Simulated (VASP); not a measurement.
GaB3Sb4: relaxation of cell and atoms with PBE

The system is GaB3Sb4.

```
B Sb Ga
1.0
    -2.67766    2.67766    5.35533
     2.67766   -2.67766    5.35533
     2.67766    2.67766   -5.35533
B Sb Ga
3 4 1
Direct
  0.75000 0.25000 0.50000
  0.50000 0.50000 0.00000
  0.25000 0.75000 0.50000
  0.12500 0.62500 0.00000
  0.87500 0.87500 0.50000
  0.62500 0.12500 0.00000
  0.37500 0.37500 0.50000
  0.00000 0.00000 0.00000
```

- Program: VASP 6.6.1
- Task: relaxation of cell and atoms
- Functional: PBE
- Potentials or basis: VASP PAW PBE potentials, release 64 (B, Sb, Ga_d)
- Cutoff: 500 eV
- k mesh: 6 × 6 × 6
- Occupations: fermi-dirac, width 0.02 eV
- Spin: no spin polarisation
- Dipole correction: no
- Further INCAR settings: ALGO = Normal; EDIFF = 1e-07; IBRION = 2; EDIFFG = -0.005; NSW = 80; ISIF = 3

| Item | Value |
| --- | --- |
| Relaxed volume | 20.90 Å³/atom |
| Relaxed cell | a = 6.733 Å, b = 6.733 Å, c = 6.733 Å, α = 131.60°, β = 131.60°, γ = 70.87° |
| Space group after relaxing (to 0.1 Å) | I-42m (No. 121) |
| Energy gained by relaxing | 226.3 meV/atom |
| Ionic steps | 12 |
| Pressure after relaxing | 0.0 GPa |
| Band gap on the k mesh | 0.26 eV (least direct gap 0.31 eV) |

Step by step:
| step | energy change (eV) | largest force (eV/Å) | pressure (GPa) | volume (Å³) |
| --- | --- | --- | --- | --- |
| 1 | 0.0000 | 4.2024 | 11.31 | 153.59 |
| 2 | -1.3453 | 0.5233 | -6.63 | 185.71 |
| 3 | -1.6539 | 0.7360 | -2.83 | 174.28 |
| 4 | -1.6541 | 0.7745 | -2.65 | 173.85 |
| 5 | -1.7989 | 0.2723 | 0.08 | 167.04 |
| 6 | -1.8022 | 0.1947 | 0.63 | 165.89 |
| 7 | -1.8099 | 0.0363 | 0.02 | 167.10 |
| 8 | -1.8099 | 0.0345 | -0.03 | 167.18 |
| 9 | -1.8102 | 0.0082 | 0.01 | 167.12 |
| 10 | -1.8102 | 0.0062 | 0.02 | 167.10 |
| 11 | -1.8102 | 0.0065 | 0.02 | 167.10 |
| 12 | -1.8102 | 0.0020 | -0.01 | 167.16 |

Final structure:
```yaml
crystal:
  lattice:
    - [-2.76011, 2.76011, 5.48571]
    - [2.76011, -2.76011, 5.48571]
    - [2.76011, 2.76011, -5.48571]
  atoms:
    - { symbol: B, position: [0.75000, 0.25000, 0.50000] }
    - { symbol: B, position: [0.50000, 0.50000, 0.00000] }
    - { symbol: B, position: [0.25000, 0.75000, 0.50000] }
    - { symbol: Sb, position: [0.13981, 0.59479, 0.00000] }
    - { symbol: Sb, position: [0.86019, 0.86019, 0.45498] }
    - { symbol: Sb, position: [0.59479, 0.13981, 0.00000] }
    - { symbol: Sb, position: [0.40521, 0.40521, 0.54502] }
    - { symbol: Ga, position: [0.00000, 0.00000, 0.00000] }
```

Levels at points of the mesh, in eV from the valence-band top:
```csv
k point,band 17,band 18,band 19,band 20,band 21,band 22,band 23,band 24,band 25,band 26
"(0.00, 0.00, 0.00)",-3.28,-3.28,-0.15,0.00,0.00,0.31,0.97,1.73,2.55,2.55
"(0.50, 0.00, 0.00)",-3.25,-3.20,-2.39,-1.77,-1.51,2.22,2.38,2.62,2.95,2.98
"(0.50, 0.50, 0.00)",-2.00,-1.74,-1.61,-1.08,-1.02,0.77,1.19,1.86,2.73,3.59
"(0.50, 0.50, 0.50)",-2.87,-2.71,-2.71,-1.67,-1.67,0.26,0.99,1.00,1.04,1.26
```

Wall time 23 min on 1 thread of Oxide Virtual Turin-like Processor (shared host), peak memory 0.38 GiB.

Caveat: semilocal functionals underestimate gaps, and a narrow one can read as zero; spin-orbit coupling is left out, which moves the levels of the heavy elements. A k mesh can miss the band edges.
